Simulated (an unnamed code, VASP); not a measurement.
Two plane-wave programs on Si3Sb2

Contents of INCAR:

```
PREC     = Accurate       # precision mode
ENCUT    = 600            # plane-wave cutoff, eV
EDIFF    = 1E-6           # SCF threshold, eV
ISMEAR   = 0              # smearing method
SIGMA    = 0.1            # smearing width, eV
LREAL    = F              # projectors in reciprocal space
LASPH    = T              # aspherical terms in the spheres
NELM     = 80             # most SCF steps
ALGO     = Normal         # electronic algorithm
ISIF     = 3              # what is computed and relaxed
LWAVE    = F              # write WAVECAR
LCHARG   = F              # write CHGCAR
GGA      = PE             # functional
IBRION   = 2              # ionic algorithm
NSW      = 90             # ionic steps
EDIFFG   = -0.04          # ionic threshold
```

The input KPOINTS:

```
regular mesh
0
Gamma
  3 3 3
```

File POSCAR:

```
Si3Sb2
1.0
    3.1887431661      1.8410217253      5.8039914178
   -3.1887431661      1.8410217253      5.8039914178
    0.0000000000     -3.6820434508      5.8039914178
Si Sb
6 4
Direct
    0.0562500000      0.4437500000      0.7500000000
    0.7500000000      0.0562500000      0.4437500000
    0.4437500000      0.7500000000      0.0562500000
    0.9437500000      0.5562500000      0.2500000000
    0.2500000000      0.9437500000      0.5562500000
    0.5562500000      0.2500000000      0.9437500000
    0.8521800000      0.8521800000      0.8521800000
    0.6478200000      0.6478200000      0.6478200000
    0.1478200000      0.1478200000      0.1478200000
    0.3521800000      0.3521800000      0.3521800000
```

Input for the unnamed code:

```yaml
crystal:
  lattice:
    - [3.1887431661, 1.8410217253, 5.8039914178]
    - [-3.1887431661, 1.8410217253, 5.8039914178]
    - [0.0, -3.6820434508, 5.8039914178]
  atoms:
    - { symbol: Si, position: [0.05625, 0.44375, 0.75] }
    - { symbol: Si, position: [0.75, 0.05625, 0.44375] }
    - { symbol: Si, position: [0.44375, 0.75, 0.05625] }
    - { symbol: Si, position: [0.94375, 0.55625, 0.25] }
    - { symbol: Si, position: [0.25, 0.94375, 0.55625] }
    - { symbol: Si, position: [0.55625, 0.25, 0.94375] }
    - { symbol: Sb, position: [0.85218, 0.85218, 0.85218] }
    - { symbol: Sb, position: [0.64782, 0.64782, 0.64782] }
    - { symbol: Sb, position: [0.14782, 0.14782, 0.14782] }
    - { symbol: Sb, position: [0.35218, 0.35218, 0.35218] }
basis:
  ecutwfc: 420
kpoints:
  mp_grid: { grid: [3, 3, 3] }
hamiltonian:
  xc: pbe
scf:
  occupations: { method: gaussian, width: 0.1 }
  lower_state_search: "off"
output:
  forces: true
  stress: true
  eigenvalues: true
relax:
  adjacent_minimum: "off"
  f_tol: 0.04
  max_steps: 70
  cell: { stress_tol: 0.4 }
```

Alike in both runs: task relaxation of cell and atoms; functional PBE; k mesh 3 × 3 × 3; occupations gaussian, width 0.1 eV; no spin polarisation.

```csv
,VASP,unnamed code
version,VASP 6.6.1,unnamed code
potentials or method,"VASP PAW PBE potentials, release 64 (Si, Sb), cutoff 600 eV","scalar-relativistic, plane waves, PAW"
valence electrons in the cell,44,84
```

VASP gave:

- gap on the k mesh at the Fermi level, each at its own relaxed structure (eV): none
- relaxed volume (Å³/atom): 25.52
- relaxed cell length with the largest relative difference (Å): 8.223

What did the unnamed code give for the same quantities?

gap on the k mesh at the Fermi level, each at its own relaxed structure (eV): none; relaxed volume (Å³/atom): 25.49; relaxed cell length with the largest relative difference (Å): 8.204.

A gap of «none» marks a metal or a gap that the smearing closes. VASP's potentials hold 44 valence electrons a cell and the unnamed code's 84, so a difference there can come from the potentials and not from the codes.

The k mesh is coarse, so the values compare programs but aren't converged. Spin-orbit coupling is off throughout. Noted on VASP's run: the volume moved by over 15 %.

Time and hardware:

|  | unnamed code | VASP |
| --- | --- | --- |
| wall time | 72 s | not given |
| run on | 1 thread | 1 core |
| processor | Arm Neoverse V1 | Intel Xeon 6975P-C (Granite Rapids) |
| launch command | `dft run input.yaml --threads 1 --pin off --max-ram 2560MiB --backend cpu --events-out ev --progress --plain --runs-dir out` | `mpirun -np 1 vasp_std > vasp.out` |

Each time is that of a single run on a host shared with other jobs, which can slow it. The unnamed code's time covers its whole relaxation, of 12 steps. The unnamed code was a development build. These times show the scale of the cost.
